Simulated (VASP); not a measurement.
Write the native input for VASP 6.6.1 that does the following.

```yaml
Task: relaxation of cell and atoms
Functional: PBE
Potentials_or_basis: VASP PAW PBE potentials, release 64 (Ir)
Cutoff: 500 eV
k_mesh: 12 × 12 × 8
Occupations: gaussian, width 0.1 eV
Spin: no spin polarisation
Dipole_correction: no
Further_INCAR_settings: ALGO = Normal; EDIFF = 1e-07; IBRION = 2; EDIFFG = -0.01; NSW = 80; ISIF = 3
```

The structure of Ir lies in POSCAR:

```
Ir
1.0
    3.9786080435      0.0000000000      0.0000000000
   -1.9893040218      3.4455756374      0.0000000000
    0.0000000000      0.0000000000      6.3332711304
Ir
4
Direct
    0.6666666667      0.3333333333      0.0590205687
    0.3333333333      0.6666666667      0.5590205687
    0.6666666667      0.3333333333      0.4409794313
    0.3333333333      0.6666666667      0.9409794313
```

This isn't the form of Ir at room conditions, which is fcc.

One way to write it, as run:

INCAR

```
SYSTEM = Ir
PREC = Accurate
ENCUT = 500
EDIFF = 1E-7
ISMEAR = 0
SIGMA = 0.1
LREAL = .False.
LASPH = .True.
NELM = 120
ALGO = Normal
ISIF = 3
LWAVE = .False.
LCHARG = .False.
GGA = PE
IBRION = 2
NSW = 80
EDIFFG = -0.01
GGA_COMPAT = .False.
NELMIN = 4
```

KPOINTS

```
regular mesh
0
Gamma
  12 12 8
  0 0 0
```

Potentials or basis: VASP PAW PBE potentials, release 64 (Ir).

Command:

```sh
$ cat potpaw_PBE.64/Ir/POTCAR > POTCAR
$ mpirun -np 1 vasp_std > vasp.out
```

It gave:

| Item | Value |
| --- | --- |
| Relaxed volume | 21.65 Å³/atom |
| Relaxed cell | a = 3.964 Å, b = 3.964 Å, c = 6.364 Å, α = 90.00°, β = 90.00°, γ = 120.00° |
| Space group after relaxing (to 0.1 Å) | P6_3/mmc (No. 194) |
| Energy gained by relaxing | 0.3 meV/atom |
| Ionic steps | 10 |
| Pressure after relaxing | 0.0 GPa |
| Band gap on the k mesh | zero (bands 18 and 19 overlap by 0.45 eV) |

Caveat: spin-orbit coupling is left out, which moves the levels of the heavy elements.

Run time: 18 min on 1 thread of Oxide Virtual Turin-like Processor (shared host), peak memory 0.26 GiB.
